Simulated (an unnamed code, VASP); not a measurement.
## One calculation of LiH2, two programs

File INCAR:

```
ALGO = Normal
EDIFF = 1E-7
EDIFFG = -0.04
ENCUT = 1230
GGA = PE
GGA_COMPAT = F
IBRION = 2
ISIF = 3
ISMEAR = 0
LASPH = T
LCHARG = F
LREAL = F
LWAVE = F
NELM = 120
NELMIN = 4
NSW = 90
PREC = Accurate
SIGMA = 0.1
```

File KPOINTS:

```
k-points
0
Gamma
  6 6 6
```

Contents of POSCAR:

```
LiH2
1.0
    2.8974336710      0.0000000000      0.0000000000
   -1.4487168355      2.5092511649      0.0000000000
    0.0000000000      0.0000000000      3.1284582827
Li H
1 2
Direct
    0.0000000000      0.0000000000      0.0000000000
    0.3333333333      0.6666666667      0.5000000000
    0.6666666667      0.3333333333      0.5000000000
```

Input for the unnamed code:

```yaml
crystal:
  lattice:
    - [2.897433671, 0.0, 0.0]
    - [-1.4487168355, 2.5092511649, 0.0]
    - [0.0, 0.0, 3.1284582827]
  atoms:
    - { symbol: Li, position: [0.0, 0.0, 0.0] }
    - { symbol: H, position: [0.3333333333, 0.6666666667, 0.5] }
    - { symbol: H, position: [0.6666666667, 0.3333333333, 0.5] }
basis:
  ecutwfc: 420
kpoints:
  mp_grid: { grid: [6, 6, 6] }
hamiltonian:
  xc: pbe
scf:
  occupations: { method: gaussian, width: 0.1 }
  lower_state_search: "off"
output:
  forces: true
  stress: true
  eigenvalues: true
relax:
  adjacent_minimum: "off"
  f_tol: 0.04
  max_steps: 70
  cell: { stress_tol: 0.4 }
```

Alike in both runs: task relaxation of cell and atoms; functional PBE; k mesh 6 × 6 × 6; occupations gaussian, width 0.1 eV; no spin polarisation.

```csv
,VASP,unnamed code
version,VASP 6.6.1,unnamed code
potentials or method,"VASP PAW PBE potentials, release 64 (Li_sv, H_h), cutoff 1230 eV","scalar-relativistic, plane waves, PAW"
valence electrons in the cell,5,5
```

|  | VASP | unnamed code | unnamed code less VASP |
| --- | --- | --- | --- |
| gap on the k mesh at the Fermi level, each at its own relaxed structure (eV) | none | none | - |
| relaxed volume (Å³/atom) | 6.17 | 6.06 | -0.117 |
| relaxed length of the cell vector where the two differ most in proportion (Å) | 2.460 | 2.442 | -0.0178 |

A gap of «none» marks a metal or a gap that the smearing closes.

The k mesh is coarse, so the values compare programs but aren't converged. Noted on VASP's run: the volume moved by over 15 %.

Cost of the runs:

- unnamed code: 4.3 s of wall time on 1 thread of an Intel Xeon Platinum 8375C (Ice Lake), started by `dft run input.yaml --threads 1 --pin off --max-ram 2560MiB --backend cpu --events-out ev --progress --plain --runs-dir out`.

Each time is that of a single run on a host shared with other jobs, which can slow it. The unnamed code's time covers its whole relaxation, of 9 steps. The unnamed code was a development build. These times show the scale of the cost.
